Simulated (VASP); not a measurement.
# SnO in VASP: a series of runs

SnO is run at these levels: PBEsol; tasks: single point.

Everything below comes from runs of VASP 6.6.1. Logs are shortened: lines on timing, memory, paths and dates and some standing lists are left out, and cuts for length are marked.

## Step 1: The cell of the first run

The typed cell holds 4 atoms: a = 3.355 Å, b = 5.674 Å, c = 4.222 Å, α = 90.00°, β = 90.00°, γ = 90.00°.

## Step 2: Single point, PBEsol

The input, INCAR:

```
SYSTEM = SnO
ALGO = Normal
EDIFF = 1E-6
ENCUT = 600
GGA = PS
GGA_COMPAT = .False.
ISIF = 2
ISMEAR = 0
LASPH = .True.
LCHARG = .False.
LREAL = .False.
LWAVE = .False.
NBANDS = 28
NELM = 120
PREC = Accurate
SIGMA = 0.01
```

The input, KPOINTS:

```
k-points
0
Gamma
  4 2 3
  0 0 0
```

The input, POSCAR:

```
SnO
1.0
    3.3550050000      0.0000000000      0.0000000000
    0.0000000000      5.6741040000      0.0000000000
    0.0000000000      0.0000000000      4.2219700000
Sn O
2 2
Direct
    0.0001975502      0.2321413646      0.5132397641
    0.4998334137      0.7678956877      0.0130444341
    0.0000410600      0.8907441925      0.7361868668
    0.4997291926      0.1089808856      0.2375553392
```

Potentials or basis: VASP PAW PBE potentials, release 64 (Sn_d, O).

Launch:

```
$ cat potpaw_PBE.64/Sn_d/POTCAR potpaw_PBE.64/O/POTCAR > POTCAR
$ mpirun -np 1 vasp_std > vasp.out
```

OUTCAR:

```text
SYSTEM = SnO
   EDIFF = 1E-6
   ENCUT = 600
   GGA = PS
   ISIF = 2
   ISMEAR = 0
   LASPH = .True.
   LREAL = .False.
   NELM = 120
   PREC = Accurate

 ion  position               nearest neighbor table
   1  0.000  0.232  0.513-   3 2.15   4 2.16   4 2.16
   2  0.500  0.768  0.013-   4 2.16   3 2.16   3 2.16
   3  0.000  0.891  0.736-   1 2.15   2 2.16   2 2.16
   4  0.500  0.109  0.238-   2 2.16   1 2.16   1 2.16

  LATTYP: Found a simple orthorhombic cell.
 ALAT       =     3.3550050000
 B/A-ratio  =     1.2584094510
 C/A-ratio  =     1.6912356315

  Lattice vectors:

 A1 = (  -3.3550050000,   0.0000000000,   0.0000000000)
 A2 = (   0.0000000000,   0.0000000000,   4.2219700000)
 A3 = (   0.0000000000,   5.6741040000,   0.0000000000)

Analysis of symmetry for initial positions (statically):
=====================================================================
 Subroutine PRICEL returns:
 Original cell was already a primitive cell.

 Routine SETGRP: Setting up the symmetry group for a
 simple orthorhombic supercell.

 Subroutine GETGRP returns: Found  1 space group operations
 (whereof  1 operations were pure point group operations)
 out of a pool of  8 trial point group operations.

The static configuration has the point symmetry C_1 .

Analysis of symmetry for dynamics (positions and initial velocities):
=====================================================================
 Subroutine PRICEL returns:
 Original cell was already a primitive cell.

 Routine SETGRP: Setting up the symmetry group for a
 simple orthorhombic supercell.

 Subroutine GETGRP returns: Found  1 space group operations
 (whereof  1 operations were pure point group operations)
 out of a pool of  8 trial point group operations.

The dynamic configuration has the point symmetry C_1 .

 Subroutine INISYM returns: Found  1 space group operations
 (whereof  1 operations are pure point group operations),
 and found     1 'primitive' translations

----------------------------------------------------------------------------------------

                                     Primitive cell

  volume of cell :      80.3722

  direct lattice vectors                    reciprocal lattice vectors
[... 76 lines left out ...]
   LSORBIT =      F    spin-orbit coupling
   LASPH  =      T    aspherical Exc in radial PAW
   ENCUT  =  600.0 eV  44.10 Ry    6.64 a.u.   6.70 11.33  8.43*2*pi/ulx,y,z
   NELM   =    120;   NELMIN=  2; NELMDL= -5     # of ELM steps
   EDIFF  = 0.1E-05   stopping-criterion for ELM
   LREAL  =      F    real-space projection
   EDIFFG = 0.1E-04   stopping-criterion for IOM
   NSW    =      0    number of steps for IOM
   IBRION =     -1    ionic relax: 0-MD 1-quasi-New 2-CG
   NFREE  =      0    steps in history (QN), initial steepest desc. (CG)
   ISIF   =      2    stress and relaxation
   ISYM   =      2    0-nonsym 1-usesym 2-fastsym
   POTIM  = 0.5000    time-step for ionic-motion
   TEBEG  =    0.0;   TEEND  =   0.0 temperature during run
   PSTRESS=    0.0 pullay stress
   NELECT =      40.0000    total number of electrons
   NUPDOWN=      -1.0000    fix difference up-down
   EMIN   =  10.00;   EMAX   =-10.00  energy-range for DOS
   EFERMI =   0.00;   METHOD = LEGACY
   ISMEAR =     0;   SIGMA  =   0.01  broadening in eV -4-tet -1-fermi 0-gaus
   EFERMI_NEDOS =   21; number of points for ismear=-14 and -15
   IALGO  =     38    algorithm
   IMIX   =      4    mixing-type and parameters
     AMIX     =   0.40;   BMIX     =  1.00
     AMIX_MAG =   1.60;   BMIX_MAG =  1.00
  volume/ion in A,a.u.               =      20.09       135.59
  Fermi-wavevector in a.u.,A,eV,Ry     =   1.297357  2.451650 22.900458  1.683136
  Thomas-Fermi vector in A             =   2.428755
   LORBIT       =      0    0 simple, 1 ext, 2 COOP (PROOUT), +10 PAW based schemes
   GGA     = PS    functional components
   LHFCALC =     F    Hartree Fock is set to
   AEXX    =    0.0000 exact exchange contribution
   IVDW    =     0    specifies the selected vdW correction
   LEPSILON=     F    determine dielectric tensor
   LRPA    =     F    only Hartree local field effects (RPA)
 non-spin polarized calculation
 Gauss-broadening in eV      SIGMA  =   0.01
  energy-cutoff  :      600.00
  volume of cell :       80.37
 maximum number of plane-waves:      2719
 NGX is ok and might be reduce to    28

 number of electron      40.0000003 magnetization

 Free energy of the ion-electron system (eV)
  ---------------------------------------------------
  ext. energy  EPLUGINS =         0.00000000
  ---------------------------------------------------
  free energy    TOTEN  =       -23.81059007 eV

  energy without entropy =      -23.81059007  energy(sigma->0) =      -23.81059007

 E-fermi :   4.7870     XC(G=0):  -9.7674

 val. band max:        4.7002963784   @ k =   0.0000   0.0000   0.0000
 cond. band min:       6.3040794384   @ k =   0.0000   0.5000   0.3333
 fundamental gap:      1.6037830599
 Fermi energy:         4.7870475559

 k-point     1 :       0.0000    0.0000    0.0000
  band No.  band energies     occupation
      1     -16.4218      2.00000
      2     -16.0987      2.00000
      3     -16.0152      2.00000
      4     -15.9883      2.00000
      5     -15.9611      2.00000
      6     -15.9303      2.00000
[... 423 lines left out ...]
     27      14.6183      0.00000
     28      14.6263      0.00000

------------------------ aborting loop because EDIFF is reached ----------------------------------------

  FORCE on cell =-STRESS in cart. coord.  units (eV):
  Direction    XX          YY          ZZ          XY          YZ          ZX
  --------------------------------------------------------------------------------------
  -------------------------------------------------------------------------------------
  Total       -1.8145819     -1.5495341     -1.3655635     -0.0061082     -0.0103065     -0.0043066
  in kB      -36.1727529    -30.8891613    -27.2218029     -0.1217629     -0.2054557     -0.0858502
  external PRESSURE =     -31.4279057 kB  Pullay stress =       0.0000000 kB

 VOLUME and BASIS-vectors are now :
 -----------------------------------------------------------------------------
  energy-cutoff  :      600.00
  volume of cell :       80.37
      direct lattice vectors                 reciprocal lattice vectors
     3.355005000  0.000000000  0.000000000     0.298062149  0.000000000  0.000000000
     0.000000000  5.674104000  0.000000000     0.000000000  0.176239279  0.000000000
     0.000000000  0.000000000  4.221970000     0.000000000  0.000000000  0.236856254

 POSITION                                       TOTAL-FORCE (eV/Angst)
 -----------------------------------------------------------------------------------
      0.00066      1.31719      2.16688        -0.007962     -0.344268     -0.091248
      1.67694      4.35712      0.05507         0.003194      0.349417     -0.101405
      0.00014      5.05418      3.10816        -0.004311      0.144153      0.117343
      1.67659      0.61837      1.00295         0.009079     -0.149302      0.075310
 -----------------------------------------------------------------------------------
    total drift:                               -0.000003     -0.000214      0.000052

  FREE ENERGIE OF THE ION-ELECTRON SYSTEM (eV)
  ---------------------------------------------------
  free  energy   TOTEN  =       -23.8105900729 eV

  energy  without entropy=      -23.8105900729  energy(sigma->0) =      -23.81059007
```

stdout:

```text
POSCAR found type information on POSCAR SnO
 POSCAR found :  2 types and       4 ions
 scaLAPACK will be used
 -----------------------------------------------------------------------------
|                                                                             |
|                                                                             |
|     You enforced a specific xc type in the INCAR file but a different       |
|     I HOPE YOU KNOW WHAT YOU ARE DOING!                                     |
|                                                                             |
 -----------------------------------------------------------------------------

 LDA part: xc-table for (Slater+PW92), standard interpolation
 POSCAR, INCAR and KPOINTS ok, starting setup
 FFT: planning ... GRIDC
 FFT: planning ... GRID_SOFT
 FFT: planning ... GRID
 WAVECAR not read
 entering main loop
```

It took 29 s on 1 thread of Intel Xeon (Emerald Rapids), shared host; peak memory 0.22 GiB.

Results:

| Property | Result |
| --- | --- |
| Free energy | -23.8106 eV |
| Pressure | -3.1 GPa |
| Largest force | 0.364 eV/Å |
| Band gap on the k mesh | 1.60 eV (least direct gap 2.58 eV) |

Forces in eV/Å, atoms in the order of the input:
```
Sn  -0.008 -0.344 -0.091
Sn   0.003  0.349 -0.101
O   -0.004  0.144  0.117
O    0.009 -0.149  0.075
```

Stress tensor (GPa, compression positive):
```
-3.62 -0.01 -0.01
-0.01 -3.09 -0.02
-0.01 -0.02 -2.72
```

Caveat: the k points lie up to 0.55 Å⁻¹ apart; the PAW data sets were made with another functional, which shifts forces and pressure a little; spin-orbit coupling is left out, which moves the levels of the heavy elements.

## Step 3: Single point, PBEsol

The input, INCAR:

```
SYSTEM = SnO
  PREC = Accurate
  ENCUT = 600
  EDIFF = 1E-6
  ISMEAR = 0
  SIGMA = 0.01
  LREAL = .FALSE.
  LASPH = .TRUE.
  NELM = 120
  ALGO = Normal
  ISIF = 2
  LWAVE = .FALSE.
  LCHARG = .FALSE.
  GGA = PS
  NBANDS = 28
  GGA_COMPAT = .FALSE.
```

The input, KPOINTS:

```
regular mesh
0
G
  4 2 3
  0 0 0
```

The input, POSCAR:

```
SnO
1.0
    3.3550050000      0.0000000000      0.0000000000
    0.0000000000      5.6741040000      0.0000000000
    0.0000000000      0.0000000000      4.2219700000
Sn O
2 2
Direct
    0.0000000000      0.2319090000      0.5131440000
    0.5000000000      0.7680910000      0.0131440000
    0.0000000000      0.8912500000      0.7368570000
    0.5000000000      0.1087500000      0.2368570000
```

Potentials or basis: VASP PAW PBE potentials, release 64 (Sn_d, O).

Launch:

```
$ cat potpaw_PBE.64/Sn_d/POTCAR potpaw_PBE.64/O/POTCAR > POTCAR
$ mpirun -np 1 vasp_std > vasp.out
```

Run time: 51 s. Hardware: 1 thread of Intel Xeon 8481C, shared host; peak memory 0.22 GiB.

Results (log left out):

- Free energy: -23.8120 eV
- Pressure: -3.1 GPa
- Largest force: 0.345 eV/Å
- Band gap on the k mesh: 1.60 eV (least direct gap 2.58 eV)

Forces in eV/Å, atoms in the order of the input:
```
Sn   0.000 -0.329 -0.103
Sn   0.000  0.329 -0.103
O    0.000  0.130  0.103
O    0.000 -0.130  0.103
```

Stress tensor (GPa, compression positive):
```
-3.58  0.00  0.00
 0.00 -2.96  0.00
 0.00  0.00 -2.67
```

Levels at points of the mesh, in eV from the valence-band top:
| k point | band 17 | band 18 | band 19 | band 20 | band 21 | band 22 | band 23 | band 24 |
| --- | --- | --- | --- | --- | --- | --- | --- | --- |
| (0.00, 0.00, 0.00) | -3.49 | -2.63 | -2.04 | 0.00 | 2.61 | 3.10 | 5.82 | 5.86 |
| (0.50, 0.00, 0.00) | -2.57 | -2.57 | -1.25 | -1.25 | 2.53 | 2.53 | 5.48 | 5.48 |
| (0.00, 0.50, 0.00) | -3.79 | -2.66 | -1.59 | -1.37 | 3.27 | 3.86 | 4.80 | 4.97 |
| (0.50, 0.50, 0.00) | -2.65 | -2.65 | -0.91 | -0.91 | 1.84 | 1.84 | 6.23 | 6.23 |

Caveat: the k points lie up to 0.55 Å⁻¹ apart; the PAW data sets were made with another functional, which shifts forces and pressure a little; spin-orbit coupling is left out, which moves the levels of the heavy elements.

## Step 4: Single point, PBEsol

The input, INCAR:

```
ALGO = Normal
EDIFF = 1E-6
ENCUT = 600
GGA = PS
GGA_COMPAT = F
ISIF = 2
ISMEAR = 0
LASPH = T
LCHARG = F
LREAL = F
LWAVE = F
NBANDS = 28
NELM = 120
PREC = Accurate
SIGMA = 0.01
```

The input, KPOINTS:

```
k-points
0
Gamma
  4 2 3
```

The input, POSCAR:

```
SnO
1.0
    3.3550050000      0.0000000000      0.0000000000
    0.0000000000      5.6741040000      0.0000000000
    0.0000000000      0.0000000000      4.2219700000
Sn O
2 2
Direct
    0.0028555987      0.2346899078      0.5144365354
    0.4975397951      0.7658902440      0.0114014328
    0.0002320644      0.8858065718      0.7298215822
    0.4968342070      0.1098887992      0.2472314394
```

Potentials or basis: VASP PAW PBE potentials, release 64 (Sn_d, O).

Launch:

```
$ cat potpaw_PBE.64/Sn_d/POTCAR potpaw_PBE.64/O/POTCAR > POTCAR
$ mpirun -np 1 vasp_std > vasp.out
```

OUTCAR:

```text
EDIFF = 1E-6
   ENCUT = 600
   GGA = PS
   ISIF = 2
   ISMEAR = 0
   LASPH = T
   LREAL = F
   NELM = 120
   PREC = Accurate

 ion  position               nearest neighbor table
   1  0.003  0.235  0.514-   4 2.13   4 2.16   3 2.18
   2  0.498  0.766  0.011-   3 2.16   3 2.17   4 2.19
   3  0.000  0.886  0.730-   2 2.16   2 2.17   1 2.18
   4  0.497  0.110  0.247-   1 2.13   1 2.16   2 2.19

  LATTYP: Found a simple orthorhombic cell.
 ALAT       =     3.3550050000
 B/A-ratio  =     1.2584094510
 C/A-ratio  =     1.6912356315

  Lattice vectors:

 A1 = (  -3.3550050000,   0.0000000000,   0.0000000000)
 A2 = (   0.0000000000,   0.0000000000,   4.2219700000)
 A3 = (   0.0000000000,   5.6741040000,   0.0000000000)

Analysis of symmetry for initial positions (statically):
=====================================================================
 Subroutine PRICEL returns:
 Original cell was already a primitive cell.

[... 158 lines left out ...]
  ---------------------------------------------------
  free energy    TOTEN  =       -23.78295051 eV

  energy without entropy =      -23.78295051  energy(sigma->0) =      -23.78295051

 E-fermi :   4.7688     XC(G=0):  -9.7756

 val. band max:        4.6812672350   @ k =   0.0000   0.0000   0.0000
 cond. band min:       6.2670529282   @ k =   0.0000   0.5000   0.3333
 fundamental gap:      1.5857856932
 Fermi energy:         4.7688080991

 k-point     1 :       0.0000    0.0000    0.0000
  band No.  band energies     occupation
      1     -16.4091      2.00000
      2     -16.1112      2.00000
      3     -16.0172      2.00000
      4     -15.9954      2.00000
      5     -15.9642      2.00000
      6     -15.9344      2.00000
[... 423 lines left out ...]
     27      14.5965      0.00000
     28      14.7008      0.00000

------------------------ aborting loop because EDIFF is reached ----------------------------------------

  FORCE on cell =-STRESS in cart. coord.  units (eV):
  Direction    XX          YY          ZZ          XY          YZ          ZX
  --------------------------------------------------------------------------------------
  -------------------------------------------------------------------------------------
  Total       -1.8643261     -2.0978190     -1.5284479     -0.0970108     -0.1208298     -0.0724037
  in kB      -37.1643763    -41.8189374    -30.4688180     -1.9338594     -2.4086792     -1.4433305
  external PRESSURE =     -36.4840439 kB  Pullay stress =       0.0000000 kB

 VOLUME and BASIS-vectors are now :
 -----------------------------------------------------------------------------
  energy-cutoff  :      600.00
  volume of cell :       80.37
      direct lattice vectors                 reciprocal lattice vectors
     3.355005000  0.000000000  0.000000000     0.298062149  0.000000000  0.000000000
     0.000000000  5.674104000  0.000000000     0.000000000  0.176239279  0.000000000
     0.000000000  0.000000000  4.221970000     0.000000000  0.000000000  0.236856254

 POSITION                                       TOTAL-FORCE (eV/Angst)
 -----------------------------------------------------------------------------------
      0.00958      1.33165      2.17194        -0.118151     -0.494072      0.039078
      1.66925      4.34574      0.04814         0.041011      0.504272     -0.077952
      0.00078      5.02616      3.08128        -0.048669      0.290222      0.270336
      1.66688      0.62352      1.04380         0.125810     -0.300423     -0.231462
 -----------------------------------------------------------------------------------
    total drift:                               -0.000085      0.000068      0.000365

  FREE ENERGIE OF THE ION-ELECTRON SYSTEM (eV)
  ---------------------------------------------------
  free  energy   TOTEN  =       -23.7829505079 eV

  energy  without entropy=      -23.7829505079  energy(sigma->0) =      -23.78295051
```

Wall time 45 s (1 thread of Intel Xeon (Emerald Rapids), shared host); peak memory 0.21 GiB.

Results:

```
Free energy            : -23.7830 eV
Pressure               : -3.6 GPa
Largest force          : 0.512 eV/Å
Band gap on the k mesh : 1.59 eV (least direct gap 2.54 eV)
```

Forces in eV/Å, atoms in the order of the input:
```
Sn  -0.118 -0.494  0.039
Sn   0.041  0.504 -0.078
O   -0.049  0.290  0.270
O    0.126 -0.300 -0.231
```

Caveat: the k points lie up to 0.55 Å⁻¹ apart; the PAW data sets were made with another functional, which shifts forces and pressure a little; spin-orbit coupling is left out, which moves the levels of the heavy elements. A k mesh can miss the band edges.

## Step 5: Single point, PBEsol

The input, INCAR:

```
ALGO     = Normal         # electronic algorithm
EDIFF    = 1E-6           # SCF threshold, eV
ENCUT    = 600            # plane-wave cutoff, eV
GGA      = PS             # functional
GGA_COMPAT= False        
ISIF     = 2              # what is computed and relaxed
ISMEAR   = 0              # smearing method
LASPH    = True           # aspherical terms in the spheres
LCHARG   = False          # write CHGCAR
LREAL    = False          # projectors in reciprocal space
LWAVE    = False          # write WAVECAR
NBANDS   = 28             # bands
NELM     = 120            # most SCF steps
PREC     = Accurate       # precision mode
SIGMA    = 0.01           # smearing width, eV
```

KPOINTS is that of step 4.

The input, POSCAR:

```
SnO
1.0
    3.3550050000      0.0000000000      0.0000000000
    0.0000000000      5.6741040000      0.0000000000
    0.0000000000      0.0000000000      4.2219700000
Sn O
2 2
Direct
    0.0013721878      0.2334038217      0.5137742660
    0.4988379314      0.7668589098      0.0123959319
    0.0002462579      0.8880696731      0.7326687066
    0.4981947011      0.1099808999      0.2419193204
```

Launch:

```
$ cat potpaw_PBE.64/Sn_d/POTCAR potpaw_PBE.64/O/POTCAR > POTCAR
$ mpirun -np 1 vasp_std > vasp.out
```

Run time: 50 s. Hardware: 1 thread of Intel Xeon (Emerald Rapids), shared host; peak memory 0.22 GiB.

The run converged. Its results:

```
Free energy            : -23.7990 eV
Pressure               : -3.5 GPa
Largest force          : 0.455 eV/Å
Band gap on the k mesh : 1.60 eV (least direct gap 2.55 eV)
```

Forces in eV/Å, atoms in the order of the input:
```
Sn  -0.058 -0.420 -0.023
Sn   0.021  0.445 -0.094
O   -0.028  0.219  0.198
O    0.065 -0.244 -0.081
```

Stress tensor (GPa, compression positive):
```
-3.73 -0.09 -0.07
-0.09 -3.72 -0.12
-0.07 -0.12 -2.95
```

Levels at points of the mesh, in eV from the valence-band top:
| k point | band 16 | band 17 | band 18 | band 19 | band 20 | band 21 | band 22 | band 23 | band 24 | band 25 |
| --- | --- | --- | --- | --- | --- | --- | --- | --- | --- | --- |
| (0.00, 0.00, 0.00) | -3.78 | -3.43 | -2.62 | -2.03 | 0.00 | 2.62 | 3.11 | 5.78 | 5.86 | 7.99 |
| (0.50, 0.00, 0.00) | -4.39 | -2.54 | -2.53 | -1.24 | -1.23 | 2.52 | 2.61 | 5.40 | 5.43 | 6.43 |
| (0.00, 0.50, 0.00) | -4.00 | -3.75 | -2.64 | -1.57 | -1.33 | 3.26 | 3.86 | 4.78 | 4.94 | 6.89 |
| (0.50, 0.50, 0.00) | -4.24 | -2.62 | -2.59 | -0.89 | -0.89 | 1.83 | 1.85 | 6.20 | 6.24 | 7.04 |

Caveat: the k points lie up to 0.55 Å⁻¹ apart; the PAW data sets were made with another functional, which shifts forces and pressure a little; spin-orbit coupling is left out, which moves the levels of the heavy elements.

## Step 6: Overview

```tsv
cell	gap on the mesh (eV)	pressure (GPa)	largest force (eV/Å)
as given, atomic positions A	1.60	-3.1	0.36
as given, atomic positions B	1.60	-3.1	0.34
as given, atomic positions C	1.59	-3.6	0.51
as given, atomic positions D	1.60	-3.5	0.46
```

Alike in all rows: task single point; level PBEsol; potentials or basis VASP PAW PBE potentials, release 64 (Sn_d, O); no spin polarisation; k mesh 4 × 2 × 3; cutoff (eV) 600; smearing gaussian 0.01 eV.

Caveats: all runs use coarse meshes; the PAW data sets were made with another functional, which shifts forces and pressure a little; spin-orbit coupling is left out, which moves the levels of the heavy elements.

Total energies depend on the potentials used, so only differences within one code and one set of settings carry meaning.
